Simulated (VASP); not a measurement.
A run of VASP 6.6.1 is set up as follows.

The input INCAR:

```
SYSTEM = MoS2
PREC = Accurate
ENCUT = 400
EDIFF = 1E-6
ISMEAR = 0
SIGMA = 0.1
LREAL = .False.
LASPH = .True.
NELM = 120
ALGO = Normal
ISIF = 2
LWAVE = .False.
LCHARG = .True.
LDIPOL = .True.
IDIPOL = 3
DIPOL = 0.5 0.5 0.255
GGA = PE
IVDW = 12
LELF = .True.
LVHAR = .True.
LVACPOTAV = .True.
NBANDS = 20
GGA_COMPAT = .False.
NELMDL = -8
```

Contents of KPOINTS:

```
regular mesh
0
Gamma
  12 12 1
  0 0 0
```

The input POSCAR:

```
MoS2
1.0
    3.1348191770      0.0000000000      0.0000000000
   -1.5674095885      2.7148330435      0.0000000000
    0.0000000000      0.0000000000     23.9379461696
Mo S
1 2
Direct
    0.0000000000      0.0000000000      0.2552218348
    0.3333333333      0.6666666667      0.3224576173
    0.6666666667      0.3333333333      0.1879860523
```

Potentials or basis: VASP PAW PBE potentials, release 64 (Mo_sv, S).

Command:

```sh
$ cat potpaw_PBE.64/Mo_sv/POTCAR potpaw_PBE.64/S/POTCAR > POTCAR
$ mpirun -np 1 vasp_std > vasp.out
```

Question: Predict the band gap on the k mesh.

Answer: Zero (band 13 reaches -1.27 eV, above the bottom of band 14 at -1.74 eV).

Question: Estimate the largest force.

Answer: 0.014 eV/Å.

Question: Estimate the dispersion energy per atom.

Answer: -0.321 eV.

Forces on the atoms (eV/Å):
```
Mo   0.000  0.000  0.000
S    0.000  0.000 -0.014
S    0.000  0.000  0.014
```

Run time: the PBE+D3(BJ) single point behind this (3 atoms in its input) needed 33 s on one MPI rank of Intel Xeon 6975P-C (Granite Rapids). The host was shared with other jobs, which can slow a run.
